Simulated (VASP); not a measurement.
A run of VASP 6.6.1:

Contents of INCAR:

```
PREC = Accurate
ENCUT = 520
EDIFF = 1E-6
ISMEAR = -1
SIGMA = 0.05
LREAL = False
LASPH = True
NELM = 100
ALGO = Normal
ISIF = 2
LWAVE = False
LCHARG = False
GGA = PE
NBANDS = 30
```

File KPOINTS:

```
regular mesh
0
Gamma
  4 4 4
```

File POSCAR:

```
LiF
1.0
   -4.0933510000     -0.0323140000      0.1148250000
   -0.1148250000     -0.0098700000      3.9760880000
    2.0215780000      4.0574650000      1.9207620000
Li F
4 4
Direct
    0.9009370566      0.0361197770      0.9856923922
    0.4582471242      0.4930053958      0.0256777966
    0.7713344494      0.7454903083      0.5325852203
    0.3051807069      0.2468625046      0.5168540313
    0.7778446039      0.2202172769      0.5361620655
    0.2743616205      0.7316338017      0.5456298322
    0.9761894144      0.4805193314      1.0155297237
    0.4834595565      0.9720431342      0.9769064127
```

Potentials or basis: VASP PAW PBE potentials, release 64 (Li_sv, F).

The run is started by

```console
$ cat potpaw_PBE.64/Li_sv/POTCAR potpaw_PBE.64/F/POTCAR > POTCAR
$ mpirun -np 1 vasp_std > vasp.out
```

Hardware: 1 thread of Intel(R) Xeon(R) 6975P-C (Granite Rapids), on a shared host.

**Question.** How long does it take, and how much memory?

**Answer.** Wall time 33 s on 1 thread of Intel(R) Xeon(R) 6975P-C (Granite Rapids) (shared host), peak memory 0.19 GiB. Counts: scf iterations 13, k points 36.
